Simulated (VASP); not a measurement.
Co:

```
Co
1.0
    -1.40579    1.40579    1.40579
     1.40579   -1.40579    1.40579
     1.40579    1.40579   -1.40579
Co
1
Direct
  0.00000 0.00000 0.00000
```

This isn't the form of Co at room conditions, which is hcp.

Base run:

- Program: VASP 6.6.1
- Functional: PBE
- Potentials or basis: VASP PAW PBE potentials, release 64 (Co)
- Cutoff: 520 eV
- k mesh: 16 × 16 × 16
- Occupations: fermi-dirac, width 0.08 eV
- Spin: non-collinear spin, typed start, spin-orbit coupling
- Starting moments: [[0.0, 0.0, 2.0]] μB

Its results: pressure -0.8 GPa.

Problem. The run is repeated on the same cell with these changes: spin from non-collinear spin, typed start, spin-orbit coupling to no spin polarisation; further incar settings from ALGO = Normal; EDIFF = 1e-07; NBANDS = 20 to ALGO = Normal; EDIFF = 1e-07; NBANDS = 10. What comes out?

Solution. Pressure -11.2 GPa.

Caveats: the cell stands under tension (at least some runs).

Wall times: PBE single point, 6.5 s; PBE single point with spin-orbit coupling, 4.2 min. They ran on one MPI rank of Intel Xeon 6975P-C (Granite Rapids). Launch command of the longer: `mpirun -np 1 vasp_ncl > vasp.out`. Each time covers all that its run computed. The hosts were shared, so the times are rough.
